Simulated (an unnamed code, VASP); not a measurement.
**TiHg2 in VASP and in the unnamed code**

Contents of POSCAR:

```
TiHg2
1.0
    0.0000000000      3.1633531805      3.1633531805
    3.1633531805      0.0000000000      3.1633531805
    3.1633531805      3.1633531805      0.0000000000
Ti Hg
1 2
Direct
    0.0000000000      0.0000000000      0.0000000000
    0.2500000000      0.2500000000      0.2500000000
    0.7500000000      0.7500000000      0.7500000000
```

The input INCAR.step1:

```
  PREC = Accurate
  ENCUT = 600
  ISMEAR = 0
  SIGMA = 0.1
  LREAL = F
  LASPH = T
  NELM = 120
  GGA = PE
  ALGO = Normal
  EDIFF = 1E-5
  LWAVE = T
  LCHARG = F
  GGA_COMPAT = F
  IBRION = 2
  ISIF = 3
  EDIFFG = -0.005
  NELMIN = 4
  NSW = 100
```

INCAR.step2

```
  PREC = Accurate
  ENCUT = 600
  EDIFF = 1E-7
  ISMEAR = 0
  SIGMA = 0.1
  LREAL = F
  LASPH = T
  NELM = 120
  ALGO = Normal
  ISIF = 3
  LWAVE = F
  LCHARG = F
  METAGGA = R2SCAN
  LMIXTAU = T
  IBRION = 2
  NSW = 90
  EDIFFG = -0.04
  ISTART = 1
  GGA_COMPAT = F
  NELMIN = 4
```

The input KPOINTS:

```
regular mesh
0
Gamma
  6 6 6
```

Input for the unnamed code:

```yaml
crystal:
  lattice:
    - [0.0, 3.1633531805, 3.1633531805]
    - [3.1633531805, 0.0, 3.1633531805]
    - [3.1633531805, 3.1633531805, 0.0]
  atoms:
    - { symbol: Ti, position: [0.0, 0.0, 0.0] }
    - { symbol: Hg, position: [0.25, 0.25, 0.25] }
    - { symbol: Hg, position: [0.75, 0.75, 0.75] }
basis:
  ecutwfc: 500
kpoints:
  mp_grid: { grid: [6, 6, 6] }
hamiltonian:
  xc: r2scan
scf:
  occupations: { method: gaussian, width: 0.1 }
  lower_state_search: "off"
output:
  forces: true
  stress: true
  eigenvalues: true
relax:
  adjacent_minimum: "off"
  f_tol: 0.04
  max_steps: 70
  cell: { stress_tol: 0.4 }
```

Alike in both runs: task relaxation of cell and atoms; functional r2SCAN; k mesh 6 × 6 × 6; occupations gaussian, width 0.1 eV; no spin polarisation.

|  | VASP | unnamed code |
| --- | --- | --- |
| version | VASP 6.6.1 | unnamed code |
| potentials or method | VASP PAW PBE potentials, release 64 (Ti_sv, Hg_sv_GW) | scalar-relativistic, plane waves, PAW |
| plane-wave cutoff (eV) | 600 | 500 |
| valence electrons in the cell | 52 | 52 |

The unnamed code gave:

- gap on the k mesh at the Fermi level, each at its own relaxed structure (eV): none
- relaxed volume (Å³/atom): 22.37
- relaxed length of the cell vector where the two differ most in proportion (Å): 4.561

Problem. Estimate VASP's values.

Solution. gap on the k mesh at the Fermi level, each at its own relaxed structure (eV): none; relaxed volume (Å³/atom): 22.38; relaxed length of the cell vector where the two differ most in proportion (Å): 4.562.

VASP's potentials were made for PBE, not for r2SCAN. A gap of «none» marks a metal or a gap that the smearing closes.

Neither program's run includes spin-orbit coupling.

How long it took:

|  | VASP | unnamed code |
| --- | --- | --- |
| wall time | not given | 32 s |
| run on | 1 core | 1 thread |
| processor | Intel Xeon Platinum 8375C (Ice Lake) | Arm Neoverse V1 |
| launch command | `mpirun -np 1 vasp_std > vasp.out` | `dft run input.yaml --threads 1 --pin off --max-ram 2560MiB --backend cpu --events-out ev --progress --plain --runs-dir out` |

Each run was timed once on a shared host, so it is rough. The unnamed code's time covers its whole relaxation, of 5 steps. The unnamed code was a development build. These times show the scale of the cost.
